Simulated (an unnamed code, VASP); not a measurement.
Two plane-wave programs on SrCl2

```
Sr Cl
1.0
     0.00000    3.48835    3.48835
     3.48835    0.00000    3.48835
     3.48835    3.48835    0.00000
Sr Cl
1 2
Direct
  0.00000 0.00000 0.00000
  0.25000 0.25000 0.25000
  0.75000 0.75000 0.75000
```

Alike in both runs: task relaxation of cell and atoms; functional RPBE; k mesh 4 × 4 × 4; no spin polarisation.

|  | VASP | unnamed code |
| --- | --- | --- |
| version | VASP 6.6.1 | unnamed code |
| potentials or method | VASP PAW PBE potentials, release 64 (Sr_sv, Cl), cutoff 500 eV | plane waves, PAW |
| occupations | gaussian, width 0.01 eV | fixed |
| valence electrons in the cell | 24 | 24 |

```csv
,VASP,unnamed code,unnamed code less VASP
relaxed volume (Å³/atom),30.89,30.84,-0.056
relaxed length of the cell vector where the two differ most in proportion (Å),5.080,5.077,-0.0031
```

VASP's potentials were made for PBE, not for RPBE.
